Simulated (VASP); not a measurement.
Input of a VASP 6.6.1 run:

Contents of INCAR:

```
  PREC = Accurate
  ENCUT = 800
  EDIFF = 1E-6
  ISMEAR = 0
  SIGMA = 0.1
  LREAL = F
  LASPH = T
  NELM = 300
  ALGO = All
  ISIF = 2
  LWAVE = F
  LCHARG = F
  GGA = PE
  NBANDS = 44
  GGA_COMPAT = F
  LMAXMIX = 6
  ISEARCH = 1
  KPAR = 4
```

File KPOINTS:

```
Automatic mesh
0
Gamma
  6 6 4
```

The input POSCAR:

```
Dy3O2
1.0
    5.0026785500      0.0000000000      0.0000000000
   -2.5013392700      4.3324467100      0.0000000000
    0.0000000000      0.0000000000      4.3647891700
Dy O
3 2
Direct
    0.5000000000      0.0000000000      0.0000000000
    0.0000000000      0.5000000000      0.0000000000
    0.5000000000      0.5000000000      0.0000000000
    0.0000000000      0.0000000000      0.6854597300
    0.0000000000      0.0000000000      0.3145402700
```

Potentials or basis: VASP PAW PBE potentials, release 64 (Dy, O).

Run with:

```console
$ cat potpaw_PBE.64/Dy/POTCAR potpaw_PBE.64/O/POTCAR > POTCAR
$ mpirun -np 4 vasp_std > vasp.out
```

(1) Estimate the largest force.

(2) Estimate the band gap on the k mesh.

Results:

(1) 2.073 eV/Å.

(2) zero (bands 36 and 37 overlap by 0.14 eV).

Caveat: spin-orbit coupling is left out, which moves the levels of the heavy elements; the run has no spin polarisation; semilocal functionals describe open f shells poorly, which spoils levels, moments and volumes; forces of over 1 eV/Å act on the atoms, so gaps and moduli don't describe the material at rest.

Time and hardware: the PBE single point behind this (5 atoms in its input) needed 15 min (wall time) on 4 MPI ranks of Intel Xeon Platinum 8488C (Sapphire Rapids). The host was shared with other jobs, which can slow a run.
